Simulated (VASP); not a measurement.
## Pt: single point with PBEsol

Crystal: Pt.

```
CELL_PARAMETERS angstrom
-1.56042 1.56042 1.56042
1.56042 -1.56042 1.56042
1.56042 1.56042 -1.56042
ATOMIC_POSITIONS crystal
Pt 0.00000 0.00000 0.00000
```

This isn't the form of Pt at room conditions, which is fcc.

```json
{
  "Program": "VASP 6.6.1",
  "Task": "single point",
  "Functional": "PBEsol",
  "Potentials or basis": "VASP PAW PBE potentials, release 64 (Pt)",
  "Cutoff": "500 eV",
  "k mesh": "18 × 18 × 18",
  "Occupations": "gaussian, width 0.1 eV",
  "Spin": "non-collinear spin, zero start, spin-orbit coupling",
  "Starting moments": "[[0.0, 0.0, 0.0]] μB",
  "Dipole correction": "no",
  "Further INCAR settings": "ALGO = Normal; EDIFF = 1e-06; NBANDS = 21"
}
```

* Pressure: 0.3 GPa
* Net moment: 0.00 μB per cell
* Valence electrons inside the program's atomic spheres: Pt 9.28

Moments on the atoms (μB; x, y, z):
```
Pt  0.00 0.00 0.00
```

Wall time 3 min on 1 thread of Intel Xeon 8259CL, on a shared host, peak memory 0.22 GiB.

Caveat: the PAW data sets were made with another functional, which shifts forces and pressure a little.
